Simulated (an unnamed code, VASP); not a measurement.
## One calculation of Na, two programs

```
Na
1.0
    -2.06456    2.06456    2.01162
     2.06456   -2.06456    2.01162
     2.06456    2.06456   -2.01162
Na
1
Direct
  0.00000 0.00000 0.00000
```

Change from the starting cell: strain -0.025 along x and y, -0.050 along z, atoms carried along.

Alike in both runs: task single point; functional PBEsol; k mesh 16 × 16 × 16; occupations gaussian, width 0.15 eV; no spin polarisation.

```csv
,VASP,unnamed code
version,VASP 6.6.1,unnamed code
potentials or method,"VASP PAW PBE potentials, release 64 (Na_pv)","scalar-relativistic, plane waves, PAW"
plane-wave cutoff (eV),520,420
valence electrons in the cell,7,9
```

```tsv
	VASP	unnamed code	unnamed code less VASP
gap on the k mesh at the Fermi level (eV)	none	none	-
pressure (GPa)	0.5	0.5	0.00
```

VASP's potentials were made for PBE, not for PBEsol. A gap of «none» marks a metal or a gap that the smearing closes. VASP's potentials hold 7 valence electrons a cell and the unnamed code's 9, so a difference there can come from the potentials and not from the codes.
